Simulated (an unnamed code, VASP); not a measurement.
One calculation of SrO, two programs

```
CELL_PARAMETERS angstrom
0.00000 2.72849 2.57989
2.72849 0.00000 2.57989
2.72849 2.72849 0.00000
ATOMIC_POSITIONS crystal
Sr 0.00000 0.00000 0.00000
O 0.50000 0.50000 0.50000
```

Change from the starting cell: biaxial_xy strain +5.8%.

Alike in both runs: task single point; functional HSE06; k mesh 6 × 6 × 6; no spin polarisation.

|  | VASP | unnamed code |
| --- | --- | --- |
| version | VASP 6.6.1 | unnamed code |
| potentials or method | VASP PAW PBE potentials, release 64 (Sr_sv, O) | plane waves, PAW |
| plane-wave cutoff (eV) | 520 | 420 |
| occupations | gaussian, width 0.01 eV | fixed |
| valence electrons in the cell | 16 | 16 |

```tsv
	VASP	unnamed code	unnamed code less VASP
gap on the k mesh at the Fermi level (eV)	4.46	4.48	+0.021
pressure (GPa)	-7.5	-7.8	-0.33
traceless stress, the component that is largest in VASP (GPa)	2.57	2.38	-0.183
```

The unnamed code's warnings: stress exchange threshold loose, stress scf threshold loose.

Time and hardware:

|  | VASP | unnamed code |
| --- | --- | --- |
| wall time | not given | 110 s |
| run on | 1 core | 4 threads |
| processor | Intel Xeon Platinum 8259CL (Skylake/Cascade Lake) | not recorded |
| launch command | `mpirun -np 1 vasp_std > vasp.out` | `dft run input.yaml --threads 4 --pin off --max-ram 3686MiB --backend cpu --events-out ev --progress --plain --runs-dir out` |

Each time is that of a single run on a host shared with other jobs, which can slow it. A time includes anything else that the run computed. The unnamed code was a development build. These times show the scale of the cost.
